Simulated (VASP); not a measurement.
# V (Im-3m) in VASP: single point with PBEsol

Aim: the single point of V with PBEsol.

Program: VASP 6.6.1. These are calculated values, not measurements. Logs are shortened: lines on timing, memory, paths and dates and some standing lists are left out, and cuts for length are marked.

### 1 The cell of the first run

The structure is cubic, space group Im-3m (No. 229). Conventional cell: a = 2.959 Å, b = 2.959 Å, c = 2.959 Å, α = 90.00°, β = 90.00°, γ = 90.00°. Within 3.4 Å of V (site symmetry m-3m) lie 14 V at 2.56 to 2.96 Å.

### 2 Single point, PBEsol

INCAR

```
SYSTEM = V
PREC = Accurate
ENCUT = 500
EDIFF = 1E-6
ISMEAR = -1
SIGMA = 0.05
LREAL = .FALSE.
LASPH = .TRUE.
NELM = 120
ALGO = Normal
ISIF = 2
LWAVE = .FALSE.
LCHARG = .FALSE.
GGA = PS
NBANDS = 12
GGA_COMPAT = .FALSE.
```

KPOINTS

```
regular mesh
0
G
  21 21 21
  0 0 0
```

POSCAR

```
V
1.0
   -1.4794131598      1.4794131598      1.4794131598
    1.4794131598     -1.4794131598      1.4794131598
    1.4794131598      1.4794131598     -1.4794131598
V
1
Direct
    0.0000000000      0.0000000000      0.0000000000
```

Potentials or basis: VASP PAW PBE potentials, release 64 (V_sv).

On the command line:

```console
cat potpaw_PBE.64/V_sv/POTCAR > POTCAR
mpirun -np 1 vasp_std > vasp.out
```

OUTCAR:

```text
SYSTEM = V
   PREC = Accurate
   ENCUT = 500
   EDIFF = 1E-6
   ISMEAR = -1
   LREAL = .FALSE.
   LASPH = .TRUE.
   NELM = 120
   ISIF = 2
   GGA = PS

 ion  position               nearest neighbor table
   1  0.000  0.000  0.000-

  LATTYP: Found a body centered cubic cell.
 ALAT       =     2.9588263196

  Lattice vectors:

 A1 = (  -1.4794131598,   1.4794131598,   1.4794131598)
 A2 = (   1.4794131598,  -1.4794131598,   1.4794131598)
 A3 = (   1.4794131598,   1.4794131598,  -1.4794131598)

Analysis of symmetry for initial positions (statically):
=====================================================================
 Subroutine PRICEL returns:
 Original cell was already a primitive cell.

 Routine SETGRP: Setting up the symmetry group for a
 body centered cubic supercell.

 Subroutine GETGRP returns: Found 48 space group operations
 (whereof 48 operations were pure point group operations)
 out of a pool of 48 trial point group operations.

The static configuration has the point symmetry O_h .

Analysis of symmetry for dynamics (positions and initial velocities):
=====================================================================
 Subroutine PRICEL returns:
 Original cell was already a primitive cell.

 Routine SETGRP: Setting up the symmetry group for a
 body centered cubic supercell.

 Subroutine GETGRP returns: Found 48 space group operations
 (whereof 48 operations were pure point group operations)
 out of a pool of 48 trial point group operations.

The dynamic configuration has the point symmetry O_h .

 Subroutine INISYM returns: Found 48 space group operations
 (whereof 48 operations are pure point group operations),
 and found     1 'primitive' translations

----------------------------------------------------------------------------------------

                                     Primitive cell

  volume of cell :      12.9517

  direct lattice vectors                    reciprocal lattice vectors
    -1.479413160  1.479413160  1.479413160     0.000000000  0.337971848  0.337971848
     1.479413160 -1.479413160  1.479413160     0.337971848  0.000000000  0.337971848
     1.479413160  1.479413160 -1.479413160     0.337971848  0.337971848  0.000000000

  length of vectors
     2.562418758  2.562418758  2.562418758     0.477964372  0.477964372  0.477964372

  position of ions in fractional coordinates (direct lattice)
     0.000000000  0.000000000  0.000000000

  ion indices of the primitive-cell ions
   primitive index   ion index
                 1           1

----------------------------------------------------------------------------------------

 KPOINTS: regular mesh

Automatic generation of k-mesh.
 Grid dimensions read from file:
 generate k-points for:   21   21   21

 Generating k-lattice:

  Cartesian coordinates                     Fractional coordinates (reciprocal lattice)
     0.000000000  0.016093898  0.016093898     0.047619048  0.000000000  0.000000000
     0.016093898  0.000000000  0.016093898     0.000000000  0.047619048  0.000000000
     0.016093898  0.016093898  0.000000000     0.000000000  0.000000000  0.047619048

  Length of vectors
     0.022760208  0.022760208  0.022760208

  Shift w.r.t. Gamma in fractional coordinates (k-lattice)
     0.000000000  0.000000000  0.000000000

 Subroutine IBZKPT returns following result:
 ===========================================

 Found    286 irreducible k-points:

 Following reciprocal coordinates:
            Coordinates               Weight
  0.000000  0.000000  0.000000      1.000000
  0.047619  0.000000  0.000000     12.000000
  0.095238  0.000000  0.000000     12.000000
  0.142857  0.000000  0.000000     12.000000
  0.190476  0.000000  0.000000     12.000000
  0.238095  0.000000  0.000000     12.000000
[... 16 lines left out ...]
  0.142857  0.095238  0.000000     48.000000
  0.190476  0.095238  0.000000     48.000000
 [... further k-points ...]
   k-points           NKPTS =    286   k-points in BZ     NKDIM =    286   number of bands    NBANDS=     12
   number of dos      NEDOS =    301   number of ions     NIONS =      1
   total plane-waves  NPLWV =   8000
   dimension x,y,z NGX =    20 NGY =   20 NGZ =   20
   dimension x,y,z NGXF=    40 NGYF=   40 NGZF=   40
   ions per type =               1
   NGX,Y,Z   is equivalent  to a cutoff of  12.98, 12.98, 12.98 a.u.
   NGXF,Y,Z  is equivalent  to a cutoff of  25.95, 25.95, 25.95 a.u.
 SYSTEM =  V
   PREC   = accura    normal or accurate (medium, high low for compatibility)
   ISTART =      0    job   : 0-new  1-cont  2-samecut
   ICHARG =      2    charge: 1-file 2-atom 10-const
   ISPIN  =      1    spin polarized calculation?
   LNONCOLLINEAR =      F non collinear calculations
   LSORBIT =      F    spin-orbit coupling
   LASPH  =      T    aspherical Exc in radial PAW
   ENCUT  =  500.0 eV  36.75 Ry    6.06 a.u.   4.67  4.67  4.67*2*pi/ulx,y,z
   NELM   =    120;   NELMIN=  2; NELMDL= -5     # of ELM steps
   EDIFF  = 0.1E-05   stopping-criterion for ELM
   LREAL  =      F    real-space projection
   EDIFFG = 0.1E-04   stopping-criterion for IOM
   NSW    =      0    number of steps for IOM
   IBRION =     -1    ionic relax: 0-MD 1-quasi-New 2-CG
   NFREE  =      0    steps in history (QN), initial steepest desc. (CG)
   ISIF   =      2    stress and relaxation
   ISYM   =      2    0-nonsym 1-usesym 2-fastsym
   POTIM  = 0.5000    time-step for ionic-motion
   TEBEG  =    0.0;   TEEND  =   0.0 temperature during run
   PSTRESS=    0.0 pullay stress
   NELECT =      13.0000    total number of electrons
   NUPDOWN=      -1.0000    fix difference up-down
   EMIN   =  10.00;   EMAX   =-10.00  energy-range for DOS
   EFERMI =   0.00;   METHOD = LEGACY
   ISMEAR =    -1;   SIGMA  =   0.05  broadening in eV -4-tet -1-fermi 0-gaus
   EFERMI_NEDOS =   21; number of points for ismear=-14 and -15
   IALGO  =     38    algorithm
   IMIX   =      4    mixing-type and parameters
     AMIX     =   0.40;   BMIX     =  1.00
     AMIX_MAG =   1.60;   BMIX_MAG =  1.00
  volume/ion in A,a.u.               =      12.95        87.40
  Fermi-wavevector in a.u.,A,eV,Ry     =   1.639129  3.097505 36.555371  2.686744
  Thomas-Fermi vector in A             =   2.729986
   LORBIT       =      0    0 simple, 1 ext, 2 COOP (PROOUT), +10 PAW based schemes
   GGA     = PS    functional components
   LHFCALC =     F    Hartree Fock is set to
   AEXX    =    0.0000 exact exchange contribution
   IVDW    =     0    specifies the selected vdW correction
   LEPSILON=     F    determine dielectric tensor
   LRPA    =     F    only Hartree local field effects (RPA)
 non-spin polarized calculation
  energy-cutoff  :      500.00
  volume of cell :       12.95
 maximum number of plane-waves:       342
   NGX =  9   NGY =  9   NGZ =  9

 number of electron      13.0000002 magnetization

 Free energy of the ion-electron system (eV)
  ---------------------------------------------------
  ext. energy  EPLUGINS =         0.00000000
  ---------------------------------------------------
  free energy    TOTEN  =        -9.64148486 eV

  energy without entropy =       -9.62737451  energy(sigma->0) =       -9.63442969

 E-fermi :  10.0624     XC(G=0): -13.2749

 val. band max:       10.0549494974   @ k =  -0.4762   0.4762   0.1905
 cond. band min:      10.0657222949   @ k =   0.1905   0.0476   0.0000
 fundamental gap:      0.0107727975
 Fermi energy:        10.0623759608

 k-point     1 :       0.0000    0.0000    0.0000
  band No.  band energies     occupation
      1     -53.3735      2.00000
      2     -26.7063      2.00000
      3     -26.7063      2.00000
      4     -26.7063      2.00000
      5       3.3769      2.00000
      6      10.4767      0.00050
      7      10.4767      0.00050
      8      10.4767      0.00050
      9      12.5828      0.00000
     10      12.5828      0.00000
     11      30.8508      0.00000
     12      30.8508      0.00000

 k-point     2 :       0.0476    0.0000    0.0000
  band No.  band energies     occupation
      1     -53.3684      2.00000
      2     -26.7304      2.00000
      3     -26.7136      2.00000
      4     -26.7065      2.00000
      5       3.4726      2.00000
      6      10.4347      0.00117
      7      10.4684      0.00059
      8      10.5461      0.00013
      9      12.5328      0.00000
     10      12.5853      0.00000
     11      30.7072      0.00000
     12      30.8460      0.00000

 k-point     3 :       0.0952    0.0000    0.0000
  band No.  band energies     occupation
      1     -53.3534      2.00000
      2     -26.8001      2.00000
      3     -26.7347      2.00000
      4     -26.7071      2.00000
      5       3.7534      2.00000
      6      10.3143      0.01289
      7      10.4334      0.00120
      8      10.7513      0.00000
      9      12.4086      0.00000
     10      12.5942      0.00000
     11      30.2645      0.00000
     12      30.7771      0.00000
[... 286 lines left out ...]
 k-point    23 :       0.1429    0.0952    0.0000
  band No.  band energies     occupation
      1     -53.2877      2.00000
      2     -27.0911      2.00000
      3     -26.8066      2.00000
      4     -26.7367      2.00000
      5       5.0215      2.00000
      6       9.8959      1.93090
      7      10.0085      1.49191
      8      11.7854      0.00000
      9      12.0813      0.00000
     10      12.7430      0.00000
     11      28.3341      0.00000
     12      29.4160      0.00000

 k-point    24 :       0.1905    0.0952    0.0000
  band No.  band energies     occupation
      1     -53.2551      2.00000
      2     -27.2263      2.00000
      3     -26.8575      2.00000
      4     -26.7404      2.00000
      5       5.6543      2.00000
      6       9.6537      1.99944
      7       9.8473      1.97325
      8      12.0782      0.00000
      9      12.3405      0.00000
     10      12.8174      0.00000
     11      27.0961      0.00000
     12      28.6109      0.00000

 [... further k-points ...]

------------------------ aborting loop because EDIFF is reached ----------------------------------------

  FORCE on cell =-STRESS in cart. coord.  units (eV):
  Direction    XX          YY          ZZ          XY          YZ          ZX
  --------------------------------------------------------------------------------------
  -------------------------------------------------------------------------------------
  Total        0.0061969      0.0061969      0.0061969      0.0000000      0.0000000      0.0000000
  in kB        0.7665742      0.7665742      0.7665742      0.0000000      0.0000000      0.0000000
  external PRESSURE =       0.7665742 kB  Pullay stress =       0.0000000 kB

 VOLUME and BASIS-vectors are now :
 -----------------------------------------------------------------------------
  energy-cutoff  :      500.00
  volume of cell :       12.95
      direct lattice vectors                 reciprocal lattice vectors
    -1.479413160  1.479413160  1.479413160     0.000000000  0.337971848  0.337971848
     1.479413160 -1.479413160  1.479413160     0.337971848  0.000000000  0.337971848
     1.479413160  1.479413160 -1.479413160     0.337971848  0.337971848  0.000000000

 POSITION                                       TOTAL-FORCE (eV/Angst)
 -----------------------------------------------------------------------------------
      0.00000      0.00000      0.00000         0.000000      0.000000      0.000000
 -----------------------------------------------------------------------------------
    total drift:                                0.000000     -0.000000      0.000000

  FREE ENERGIE OF THE ION-ELECTRON SYSTEM (eV)
  ---------------------------------------------------
  free  energy   TOTEN  =        -9.6414848645 eV

  energy  without entropy=       -9.6273745119  energy(sigma->0) =       -9.63442969
```

Run time: 18 s. Hardware: 1 thread of Intel Xeon 8481C, shared host; peak memory 0.16 GiB.

What came out:

* Free energy: -9.6415 eV
* Pressure: 0.1 GPa
* Band gap on the k mesh: zero (an odd number of electrons rules out a gap without spin polarisation)

Caveat: the PAW data sets were made with another functional, which shifts forces and pressure a little.
